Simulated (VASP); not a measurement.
Wanted: the native input for a VASP 6.6.1 run.

```
Task                   : single point
Functional             : PBEsol
Potentials or basis    : VASP PAW PBE potentials, release 64 (Ti_sv, C)
Cutoff                 : 520 eV
k mesh                 : 18 × 18 × 18
Occupations            : gaussian, width 0.1 eV
Spin                   : no spin polarisation
Dipole correction      : no
Further INCAR settings : ALGO = Normal; EDIFF = 1e-06; NBANDS = 21
```

The structure of Ti2C lies in POSCAR:

```
Ti2C
1.0
    1.4867490211      0.8583749476      4.5779692831
   -1.4867490211      0.8583749476      4.5779692831
    0.0000000000     -1.7167498951      4.5779692831
Ti C
2 1
Direct
    0.2492467444      0.2492467444      0.2492467444
    0.7507532556      0.7507532556      0.7507532556
    0.5000000000      0.5000000000      0.5000000000
```

These files were run (other wordings do the same):

INCAR

```
PREC = Accurate ; ENCUT = 520
EDIFF = 1E-6 ; ISMEAR = 0
SIGMA = 0.1 ; LREAL = F
LASPH = T ; NELM = 80
ALGO = Normal ; ISIF = 2
LWAVE = F ; LCHARG = F
GGA = PS ; NBANDS = 21
```

KPOINTS

```
regular mesh
0
Gamma
  18 18 18
```

Potentials or basis: VASP PAW PBE potentials, release 64 (Ti_sv, C).

The run is started by

```sh
$ cat potpaw_PBE.64/Ti_sv/POTCAR potpaw_PBE.64/C/POTCAR > POTCAR
$ mpirun -np 1 vasp_std > vasp.out
```

Results of the run:

```json
{
 "Pressure": "16.8 GPa",
 "Largest force": "0.025 eV/Å",
 "Band gap on the k mesh": "zero (bands 14 and 15 overlap by 1.06 eV)"
}
```

Caveat: the cell stands under pressure; the PAW data sets were made with another functional, which shifts forces and pressure a little.

It took 32 min on 1 thread of Intel Xeon 8259CL (shared host), peak memory 0.47 GiB.
